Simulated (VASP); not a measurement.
A run of VASP 6.6.1 is set up as follows.

The input POSCAR:

```
Sn
1.0
    0.0000000000      3.2840539893      3.2840539893
    3.2840539893      0.0000000000      3.2840539893
    3.2840539893      3.2840539893      0.0000000000
Sn
2
Direct
    0.5000000000      0.5000000000      0.5000000000
    0.7500000000      0.7500000000      0.7500000000
```

File INCAR.step1:

```
SYSTEM = Sn
PREC = Accurate ; ENCUT = 520
ISMEAR = 1 ; SIGMA = 0.01
LREAL = .FALSE. ; LASPH = .TRUE.
NELM = 100 ; NBANDS = 21
GGA = PE ; ALGO = Normal
EDIFF = 1E-4 ; LWAVE = .TRUE.
LCHARG = .FALSE.
```

The input INCAR.step2:

```
SYSTEM = Sn
PREC = Accurate ; ENCUT = 520
EDIFF = 1E-6 ; ISMEAR = 1
SIGMA = 0.01 ; LREAL = .FALSE.
LASPH = .TRUE. ; NELM = 100
ALGO = Normal ; ISIF = 2
LWAVE = .FALSE. ; LCHARG = .FALSE.
METAGGA = R2SCAN ; LMIXTAU = .TRUE.
NBANDS = 21 ; ISTART = 1
```

File KPOINTS:

```
Automatic mesh
0
G
  8 8 8
  0 0 0
```

Potentials or basis: VASP PAW PBE potentials, release 64 (Sn_d).

Launch:

```bash
$ cat potpaw_PBE.64/Sn_d/POTCAR > POTCAR
$ cp INCAR.step1 INCAR
$ mpirun -np 1 vasp_std > vasp.out
$ cp INCAR.step2 INCAR
$ mpirun -np 1 vasp_std > vasp.out
```

Problem. What does it give for the band gap on the k mesh?

Solution. Zero (filled and empty bands touch).

Problem. Predict the pressure.

Solution. -0.1 GPa.

Caveat: the PAW data sets were made with another functional, which shifts forces and pressure a little; spin-orbit coupling is left out, which moves the levels of the heavy elements.

The r2SCAN single point behind this (2 atoms in its input) needed 2.3 min of wall time on one MPI rank of Intel Xeon Platinum 8259CL (Skylake/Cascade Lake). The host was shared, so the time is rough.
